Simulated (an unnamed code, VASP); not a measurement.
**Two plane-wave programs on Al3Cu**

Contents of INCAR:

```
PREC = Accurate
ENCUT = 520
EDIFF = 1E-6
ISMEAR = 0
SIGMA = 0.1
LREAL = False
LASPH = True
NELM = 60
ALGO = Fast
ISIF = 2
LWAVE = False
LCHARG = False
GGA = PS
NBANDS = 18
```

The input KPOINTS:

```
regular mesh
0
Gamma
  10 10 16
```

The input POSCAR:

```
Al3Cu
1.0
    2.7449288000     -3.8962507000      0.0000000000
    2.7449288000      3.8962507000      0.0000000000
    0.0000000000      0.0000000000      2.8267497000
Al Cu
3 1
Direct
    0.0000000000      0.5000000000      0.0000000000
    0.5000000000      0.0000000000      0.0000000000
    0.5000000000      0.5000000000      0.5000000000
    0.0000000000      0.0000000000      0.5000000000
```

Input for the unnamed code:

```yaml
crystal:
  lattice:
    - [2.7449288, -3.8962507, 0.0]
    - [2.7449288, 3.8962507, 0.0]
    - [0.0, 0.0, 2.8267497]
  atoms:
    - { symbol: Al, position: [0.0, 0.5, 0.0] }
    - { symbol: Al, position: [0.5, 0.0, 0.0] }
    - { symbol: Al, position: [0.5, 0.5, 0.5] }
    - { symbol: Cu, position: [0.0, 0.0, 0.5] }
basis:
  ecutwfc: 420
kpoints:
  mp_grid: { grid: [10, 10, 16] }
  band_path:
    path:
      - [[0.0, 0.0, 0.0], [-0.5, 0.5, 0.0], [-0.37408189, 0.62591811, 0.0]]
      - [[0.37408189, 0.37408189, 0.0], [0.0, 0.0, 0.0], [0.0, 0.0, 0.5], [0.37408189, 0.37408189, 0.5]]
      - [[-0.37408189, 0.62591811, 0.5], [-0.5, 0.5, 0.5], [-0.5, 0.5, 0.0]]
      - [[0.0, 0.0, 0.0], [0.0, 0.5, 0.0], [0.0, 0.5, 0.5], [0.0, 0.0, 0.5], [-0.5, 0.5, 0.5]]
    npoints: 14
hamiltonian:
  xc: pbesol
scf:
  occupations: { method: gaussian, width: 0.1 }
  n_extra_bands: 10
output:
  forces: true
  stress: true
  eigenvalues: true
  populations: true
  dos: { projected: true, de: 0.02, nscf_kmesh: { grid: [12, 12, 20] } }
  bader: true
  write_density: true
  write_potential: true
  elf: true
  volumetric_format: npy
```

Alike in both runs: task single point; functional PBEsol; k mesh 10 × 10 × 16; occupations gaussian, width 0.1 eV; no spin polarisation.

```csv
,VASP,unnamed code
version,VASP 6.6.1,unnamed code
potentials or method,"VASP PAW PBE potentials, release 64 (Al, Cu)","scalar-relativistic, plane waves, PAW"
plane-wave cutoff (eV),520,420
valence electrons in the cell,20,28
```

The unnamed code gave:

| Property | Result |
| --- | --- |
| gap on the k mesh at the Fermi level (eV) | none |
| pressure (GPa) | -2.7 |
| traceless stress, the component that is largest in VASP (GPa) | 0.14 |

Which values does VASP return?

gap on the k mesh at the Fermi level (eV): none; pressure (GPa): -3.6; traceless stress, the component that is largest in VASP (GPa): 0.10.

VASP's potentials were made for PBE, not for PBEsol. A gap of «none» marks a metal or a gap that the smearing closes. With one functional, cell and mesh, what is left measures potentials, basis and numerics. VASP's potentials hold 20 valence electrons a cell and the unnamed code's 28, so a difference there can come from the potentials and not from the codes.

How long it took:

- unnamed code: 71 s of wall time on 1 thread of an Arm Neoverse V2, started by `dft run input.yaml --threads 1 --pin off --max-ram 3072MiB --backend cpu --events-out ev --progress --plain --runs-dir out`.

Each time is that of a single run on a shared host, so it is rough. A run may also have computed things that aren't shown. The unnamed code was a development build. These times show the scale of the cost.
